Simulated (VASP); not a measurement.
# HgTe (P1) in VASP: a series of runs, part 2 of 2

VASP 6.6.1. The steps go on from the part before.

## (5) Single point, PBE

INCAR

```
PREC     = Accurate       # precision mode
ENCUT    = 520            # plane-wave cutoff, eV
EDIFF    = 1E-7           # SCF threshold, eV
ISMEAR   = -1             # smearing method
SIGMA    = 0.005          # smearing width, eV
LREAL    = F              # projectors in reciprocal space
LASPH    = T              # aspherical terms in the spheres
NELM     = 80             # most SCF steps
ALGO     = Normal         # electronic algorithm
ISIF     = 2              # what is computed and relaxed
LWAVE    = F              # write WAVECAR
LCHARG   = T              # write CHGCAR
GGA      = PE             # functional
LELF     = T              # ELF
LVHAR    = T            
NBANDS   = 16             # bands
```

KPOINTS

```
regular mesh
0
Gamma
  7 7 5
```

POSCAR

```
HgTe
1.0
   -3.0456030000      3.0456030000      1.5594100000
    3.0456030000     -3.0456030000      1.5594100000
    3.0456030000      3.0456030000     -1.5594100000
Hg Te
1 1
Direct
    0.7586440000      0.2543250000      0.5043020000
   -0.0049470000     -0.0030370000     -0.0017520000
```

Potentials or basis: VASP PAW PBE potentials, release 64 (Hg, Te).

Launch:

```sh
cat potpaw_PBE.64/Hg/POTCAR potpaw_PBE.64/Te/POTCAR > POTCAR
mpirun -np 1 vasp_std > vasp.out
```

OUTCAR:

```text
PREC = Accurate
   ENCUT = 520
   EDIFF = 1E-7
   ISMEAR = -1
   LREAL = F
   LASPH = T
   NELM = 80
   ISIF = 2
   GGA = PE

 ion  position               nearest neighbor table
   1  0.759  0.254  0.504-   2 3.11   2 3.14   2 3.14   2 3.19
   2  0.995  0.997  0.998-   1 3.11   1 3.14   1 3.14   1 3.19

  LATTYP: Found a body centered tetragonal cell.
 ALAT       =     6.0912060000
 C/A-ratio  =     0.5120201156

  Lattice vectors:

 A1 = (  -3.0456030000,   3.0456030000,   1.5594100000)
 A2 = (   3.0456030000,  -3.0456030000,   1.5594100000)
 A3 = (   3.0456030000,   3.0456030000,  -1.5594100000)

Analysis of symmetry for initial positions (statically):
=====================================================================
 Subroutine PRICEL returns:
 Original cell was already a primitive cell.

 Routine SETGRP: Setting up the symmetry group for a
 body centered tetragonal supercell.

 Subroutine GETGRP returns: Found  1 space group operations
 (whereof  1 operations were pure point group operations)
 out of a pool of 16 trial point group operations.

The static configuration has the point symmetry C_1 .

Analysis of symmetry for dynamics (positions and initial velocities):
=====================================================================
 Subroutine PRICEL returns:
 Original cell was already a primitive cell.

 Routine SETGRP: Setting up the symmetry group for a
 body centered tetragonal supercell.

 Subroutine GETGRP returns: Found  1 space group operations
 (whereof  1 operations were pure point group operations)
 out of a pool of 16 trial point group operations.

The dynamic configuration has the point symmetry C_1 .

 Subroutine INISYM returns: Found  1 space group operations
 (whereof  1 operations are pure point group operations),
[... 127 lines left out ...]
   TEBEG  =    0.0;   TEEND  =   0.0 temperature during run
   PSTRESS=    0.0 pullay stress
   NELECT =      18.0000    total number of electrons
   NUPDOWN=      -1.0000    fix difference up-down
   EMIN   =  10.00;   EMAX   =-10.00  energy-range for DOS
   EFERMI =   0.00;   METHOD = LEGACY
   ISMEAR =    -1;   SIGMA  =   0.01  broadening in eV -4-tet -1-fermi 0-gaus
   EFERMI_NEDOS =   21; number of points for ismear=-14 and -15
   IALGO  =     38    algorithm
   IMIX   =      4    mixing-type and parameters
     AMIX     =   0.40;   BMIX     =  1.00
     AMIX_MAG =   1.60;   BMIX_MAG =  1.00
  volume/ion in A,a.u.               =      28.93       195.22
  Fermi-wavevector in a.u.,A,eV,Ry     =   1.109286  2.096246 16.742166  1.230515
  Thomas-Fermi vector in A             =   2.245823
   LORBIT       =      0    0 simple, 1 ext, 2 COOP (PROOUT), +10 PAW based schemes
   GGA     = PE    functional components
   LHFCALC =     F    Hartree Fock is set to
   AEXX    =    0.0000 exact exchange contribution
   IVDW    =     0    specifies the selected vdW correction
   LEPSILON=     F    determine dielectric tensor
   LRPA    =     F    only Hartree local field effects (RPA)
 non-spin polarized calculation
  energy-cutoff  :      520.00
  volume of cell :       57.86
 maximum number of plane-waves:      1574
 NGX is ok and might be reduce to    36
   NGX = 17   NGY = 17   NGZ = 17

 number of electron      18.0000000 magnetization

 Free energy of the ion-electron system (eV)
  ---------------------------------------------------
  ext. energy  EPLUGINS =         0.00000000
  ---------------------------------------------------
  free energy    TOTEN  =        -3.28947424 eV

  energy without entropy =       -3.28947185  energy(sigma->0) =       -3.28947304

 E-fermi :   4.6129     XC(G=0):  -9.8247

 val. band max:        4.5799777985   @ k =  -0.1429   0.1429   0.2000
 cond. band min:       4.6456027926   @ k =   0.1429  -0.1429   0.4000
 fundamental gap:      0.0656249940
 Fermi energy:         4.6129211976

 k-point     1 :       0.0000    0.0000    0.0000
  band No.  band energies     occupation
      1      -8.1003      2.00000
      2      -2.8772      2.00000
      3      -2.1892      2.00000
      4      -2.1138      2.00000
      5      -1.6794      2.00000
      6      -1.6778      2.00000
[... 433 lines left out ...]
      3      -2.3573      2.00000
      4      -2.2383      2.00000
      5      -1.8191      2.00000
      6      -1.7656      2.00000
[... 8 lines left out ...]
     15      15.2817      0.00000
     16      15.7279      0.00000

 [... further k-points ...]
[... 5 lines left out ...]
  --------------------------------------------------------------------------------------
  -------------------------------------------------------------------------------------
  Total        0.2495127      0.2840464     -0.6814872      0.0342316      0.0080895      0.0198571
  in kB        6.9093358      7.8656194    -18.8712807      0.9479175      0.2240098      0.5498700
  external PRESSURE =      -1.3654418 kB  Pullay stress =       0.0000000 kB

 VOLUME and BASIS-vectors are now :
 -----------------------------------------------------------------------------
  energy-cutoff  :      520.00
  volume of cell :       57.86
      direct lattice vectors                 reciprocal lattice vectors
    -3.045603000  3.045603000  1.559410000     0.000000000  0.164171102  0.320634086
     3.045603000 -3.045603000  1.559410000     0.164171102  0.000000000  0.320634086
     3.045603000  3.045603000 -1.559410000     0.164171102  0.164171102  0.000000000

 POSITION                                       TOTAL-FORCE (eV/Angst)
 -----------------------------------------------------------------------------------
     -0.00005      3.07186      0.79322         0.000084     -0.072426     -0.004762
      3.04608      3.03445      1.54969        -0.000084      0.072426      0.004762
 -----------------------------------------------------------------------------------
    total drift:                               -0.000001     -0.000129      0.000012

  FREE ENERGIE OF THE ION-ELECTRON SYSTEM (eV)
  ---------------------------------------------------
  free  energy   TOTEN  =        -3.2894742371 eV

  energy  without entropy=       -3.2894718465  energy(sigma->0) =       -3.28947304
```

stdout:

```text
POSCAR found type information on POSCAR HgTe
 POSCAR found :  2 types and       2 ions
 scaLAPACK will be used
 LDA part: xc-table for (Slater+PW92), standard interpolation
 -----------------------------------------------------------------------------
|                                                                             |
|           W    W    AA    RRRRR   N    N  II  N    N   GGGG   !!!           |
|           W    W   A  A   R    R  NN   N  II  NN   N  G    G  !!!           |
|           W    W  A    A  R    R  N N  N  II  N N  N  G       !!!           |
|           W WW W  AAAAAA  RRRRR   N  N N  II  N  N N  G  GGG   !            |
|           WW  WW  A    A  R   R   N   NN  II  N   NN  G    G                |
|           W    W  A    A  R    R  N    N  II  N    N   GGGG   !!!           |
|                                                                             |
|     Your reciprocal lattice and k-lattice belong to different lattice       |
|     classes:                                                                |
|                                                                             |
|        The reciprocal lattice is body-centered tetragonal,                  |
|        whereas your k-lattice is base-centered monoclinic.                  |
|                                                                             |
|     Results are often still useful ...                                      |
|                                                                             |
 -----------------------------------------------------------------------------

 POSCAR, INCAR and KPOINTS ok, starting setup
 FFT: planning ... GRIDC
 FFT: planning ... GRID_SOFT
 FFT: planning ... GRID
 WAVECAR not read
 entering main loop
```

Wall time 1.8 min (1 thread of Intel Xeon Platinum 8259CL at 2.50GHz (Skylake/Cascade Lake), shared host); peak memory 0.28 GiB.

Results:

* Free energy: -3.2895 eV
* Pressure: -0.1 GPa
* Largest force: 0.073 eV/Å
* Band gap on the k mesh: zero (band 9 reaches 5.52 eV, above the bottom of band 10 at 2.61 eV)

Forces on the atoms (eV/Å):
```
Hg   0.000 -0.072 -0.005
Te   0.000  0.072  0.005
```

Caveat: spin-orbit coupling is left out, which moves the levels of the heavy elements.

## (6) Overview

| smearing | gap on the mesh (eV) | pressure (GPa) | largest force (eV/Å) |
| --- | --- | --- | --- |
| fermi-dirac 0.05 eV | none | -0.1 | 0.07 |
| fermi-dirac 0.025 eV | none | -0.2 | 0.07 |
| fermi-dirac 0.01 eV | none | -0.1 | 0.07 |
| fermi-dirac 0.005 eV | none | -0.1 | 0.07 |

Alike in all rows: task single point; level PBE; potentials or basis VASP PAW PBE potentials, release 64 (Hg, Te); no spin polarisation; cell as given; k mesh 7 × 7 × 5; cutoff (eV) 520.

Every run on the cell as given and a fine mesh finds a metal.

Caveats: spin-orbit coupling is left out, which moves the levels of the heavy elements.

Absolute energies hang on the potentials; compare differences alone.
